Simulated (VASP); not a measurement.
Input of a VASP 6.6.1 run:

The input INCAR:

```
ALGO = Normal
EDIFF = 1E-6
ENCUT = 520
GGA = PE
GGA_COMPAT = F
ISIF = 2
ISMEAR = -1
ISPIN = 2
LASPH = T
LCHARG = F
LORBIT = 11
LREAL = F
LWAVE = F
MAGMOM = 0 0 0 0 0 0 0 -0.01 0.03 0.03 0.09 0.02 0.02 0.02 0.01 0.13 0.02 0.15 0.03 0.01 0.18 0.02 0.04 0.02
NBANDS = 86
NELM = 200
NUPDOWN = 1.0
PREC = Accurate
SIGMA = 0.01
```

File KPOINTS:

```
k-points
0
Gamma
  1 1 1
```

POSCAR

```
Si7BO16
1.0
    0.0000000000      5.0813926894      7.0944098913
    5.0813926894      0.0000000000      7.0944098913
    5.0813926894      5.0813926894      0.0000000000
Si B O
7 1 16
Direct
    0.2523690444      0.2478963394      0.4646199306
    0.7496932867      0.7507760354      0.9636455883
    0.1068162504      0.6538523704      0.1061122074
    0.5809686675      0.1747991309      0.6361542658
    0.4196144700      0.8251871937      0.3864211285
    0.8890547544      0.3500601440      0.8671558394
   -0.0020940811      0.0020287863      0.2824530343
    0.5002198663      0.4987902041      0.7827506263
    0.0760541119      0.2518860151      0.6694720383
    0.6107759101      0.7246176099      0.1928968674
    0.4822146605      0.3662912938      0.7344273353
    1.0032511308      0.8370260541      0.2234264935
    0.4128238648      0.2560448830      0.5111173195
    0.9434059898      0.7316910387      0.9774578942
    0.2120170135      0.8793419432      0.3580822383
    0.6913821131      0.3716136273      0.8616935393
   -0.0270042795      0.1896699445      0.0814078168
    0.4954477178      0.6599565717      0.6006398313
    0.3800770361      0.0359547495      0.3838877795
    0.8374259357      0.5706679534      0.8524116613
    0.3261146043      0.6077577533      0.9500678823
    0.8043561590      0.1013738437      0.4747122357
    0.1425293373      0.4462082960      0.2794993886
    0.6047325212      0.9773744223      0.8225165048
```

Potentials or basis: VASP PAW PBE potentials, release 64 (Si, B, O).

Command:

```sh
$ cat potpaw_PBE.64/Si/POTCAR potpaw_PBE.64/B/POTCAR potpaw_PBE.64/O/POTCAR > POTCAR
$ mpirun -np 1 vasp_gam > vasp.out
```

Q: Estimate the pressure.

A: -1.0 GPa.

Q: Predict the largest force.

A: 0.152 eV/Å.

Forces in eV/Å, atoms in the order of the input:
```
Si  -0.034 -0.064  0.008
Si   0.020 -0.012  0.018
Si  -0.077  0.058  0.055
Si   0.093 -0.035 -0.002
Si   0.024  0.145 -0.040
Si  -0.103 -0.044 -0.058
Si   0.011  0.021  0.009
B    0.092 -0.003  0.012
O    0.072  0.027  0.006
O   -0.017 -0.015  0.003
O   -0.106  0.035 -0.059
O   -0.005 -0.011  0.007
O   -0.018  0.032  0.010
O    0.022 -0.019 -0.039
O    0.009 -0.049 -0.014
O    0.005  0.048  0.021
O   -0.004  0.000 -0.003
O   -0.029 -0.092  0.062
O    0.033 -0.055  0.028
O    0.024  0.004  0.024
O    0.028 -0.035 -0.030
O   -0.036 -0.006  0.005
O    0.021  0.045 -0.026
O   -0.025  0.027  0.004
```

Caveat: the k points lie up to 0.98 Å⁻¹ apart, too coarse for converged energies, forces and pressures; the total moment is fixed, so each spin has its own Fermi level and the state may be an excited one.

The PBE single point behind this (24 atoms in its input) took 5.7 min on one MPI rank of Intel Xeon (Emerald Rapids). The host was shared with other jobs, which can slow a run.
